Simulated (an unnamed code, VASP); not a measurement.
# One calculation of Rh, two programs

```
Rh
1.0
     0.00000    1.94909    1.85401
     1.94909    0.00000    1.85401
     1.94909    1.94909    0.00000
Rh
1
Direct
  0.00000 0.00000 0.00000
```

Change from the starting cell: strain +0.025 along x and y, -0.025 along z, atoms carried along.

Alike in both runs: task single point; functional PBE; k mesh 22 × 22 × 22; occupations gaussian, width 0.15 eV; no spin polarisation.

|  | VASP | unnamed code |
| --- | --- | --- |
| version | VASP 6.6.1 | unnamed code |
| potentials or method | VASP PAW PBE potentials, release 64 (Rh_pv) | scalar-relativistic, plane waves, PAW |
| plane-wave cutoff (eV) | 520 | 420 |
| valence electrons in the cell | 15 | 17 |

The unnamed code gave:

```
gap on the k mesh at the Fermi level (eV)                     : none
pressure (GPa)                                                : -0.3
traceless stress, the component that is largest in VASP (GPa) : 7.22
```

Task: Estimate VASP's values.

Result: gap on the k mesh at the Fermi level (eV): none; pressure (GPa): -0.3; traceless stress, the component that is largest in VASP (GPa): 7.20.

A gap of «none» marks a metal or a gap that the smearing closes. VASP's potentials hold 15 valence electrons a cell and the unnamed code's 17, so a difference there can come from the potentials and not from the codes.

Time and hardware:

- unnamed code: 5.6 s of wall time on 1 thread of an Intel Xeon Platinum 8488C (Sapphire Rapids), started by `dft run input.yaml --threads 1 --pin off --max-ram 2560MiB --backend cpu --events-out ev --progress --plain --runs-dir out`.

Each time is that of a single run on a shared host, so it is rough. A time includes anything else that the run computed. The unnamed code was a development build.
